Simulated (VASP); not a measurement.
SiO2: single point with r2SCAN

SiO2:

```xyz
12
Lattice="-4.9234 4.2653 2.5479 4.9234 -4.2653 2.5479 4.9234 4.2653 -2.5479" Properties=species:S:1:pos:R:3 pbc="T T T"
Si    0.9083    2.9857    2.5499
Si    4.0151    1.2796    0.0019
Si    4.0151    2.9857    2.5499
Si    0.9083    1.2796    0.0019
O     0.5840    1.8098    3.6096
O     4.3394    2.4556    1.0617
O    -0.5840    6.0751    1.0617
O     0.5840    2.4556    1.0617
O     2.4617    3.4125    2.6723
O     2.4617    0.8529    0.1244
O     4.9234    0.0000    0.3240
O     0.0000    0.0000    0.3240
```

```
Program             : VASP 6.6.1
Task                : single point
Functional          : r2SCAN
Potentials or basis : VASP PAW PBE potentials, release 64 (Si, O)
Cutoff              : 660 eV
k mesh              : 2 × 2 × 2
Occupations         : fermi-dirac, width 0.02 eV
Spin                : no spin polarisation
```

- Pressure: -0.1 GPa
- Largest force: 0.054 eV/Å
- Band gap on the k mesh: 6.45 eV (least direct gap 6.70 eV)

Forces in eV/Å, atoms in the order of the input:
```
Si  -0.040  0.036  0.007
Si   0.040 -0.036  0.007
Si   0.040  0.036  0.007
Si  -0.040 -0.036  0.007
O    0.015  0.006  0.002
O   -0.015 -0.006  0.002
O   -0.015  0.006  0.002
O    0.015 -0.006  0.002
O    0.000 -0.019 -0.003
O    0.000  0.019 -0.003
O    0.000  0.000 -0.015
O    0.000  0.000 -0.015
```

Levels at points of the mesh, in eV from the valence-band top:
```
           k point  band 29  band 30  band 31  band 32  band 33  band 34  band 35  band 36
(0.00, 0.00, 0.00)    -0.96    -0.46    -0.38    -0.25     6.45     9.63     9.97    10.21
(0.50, 0.00, 0.00)    -0.85    -0.77    -0.50     0.00     8.79     9.01     9.51     9.80
(0.00, 0.50, 0.00)    -0.88    -0.88    -0.18    -0.18     8.77     8.77     9.94     9.94
(0.50, 0.50, 0.00)    -0.49    -0.43    -0.30    -0.09     7.50     7.97    10.09    10.14
(0.50, 0.50, 0.50)    -0.48    -0.43    -0.02    -0.02     8.38     8.55     8.88     9.06
```

It took 10 min on 1 thread of Oxide Virtual Turin-like Processor, with other jobs on the host, peak memory 0.49 GiB.

Caveat: the k points lie up to 0.69 Å⁻¹ apart; the PAW data sets were made with another functional, which shifts forces and pressure a little. A k mesh can miss the band edges.
